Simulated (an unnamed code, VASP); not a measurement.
# One calculation of SnO, two programs

```
Sn O
1.0
     3.93972    0.00000    0.00000
     0.00000    3.37629    0.00000
     0.00000    0.00000   22.82681
Sn O
4 4
Cartesian
  0.5080 0.8441 7.1634
  2.4779 2.5322 4.5000
  -1.4618 -0.4220 14.2268
  0.5080 1.2661 11.5634
  1.6982 2.5322 6.4972
  -0.2716 0.8441 5.1662
  -0.2716 1.2661 13.5606
  -2.2415 -0.4220 12.2296
```

Alike in both runs: task single point; functional PBE; dispersion D3(BJ); k mesh 7 × 8 × 1; occupations gaussian, width 0.05 eV; no spin polarisation.

|  | VASP | unnamed code |
| --- | --- | --- |
| version | VASP 6.6.1 | unnamed code |
| potentials or method | VASP PAW PBE potentials, release 64 (Sn_d, O) | scalar-relativistic, plane waves, PAW |
| plane-wave cutoff (eV) | 520 | 420 |
| valence electrons in the cell | 80 | 80 |

VASP gave:

| Item | Value |
| --- | --- |
| gap on the k mesh at the Fermi level (eV) | 2.25 |
| least direct gap on the mesh (eV) | 2.38 |
| rms of the force components (eV/Å) | 0.043 |

Problem. Which values does the unnamed code return?

Solution. gap on the k mesh at the Fermi level (eV): 2.26; least direct gap on the mesh (eV): 2.40; rms of the force components (eV/Å): 0.012.

Run times:

- unnamed code: 48 s of wall time on 2 threads of an Arm Neoverse N1, started by `dft run input.yaml --threads 2 --pin off --max-ram 6144MiB --backend cpu --events-out ev --progress --plain --runs-dir out`.

Each run was timed once on a shared host, so it is rough. A run may also have computed things that aren't shown. The unnamed code was a development build.
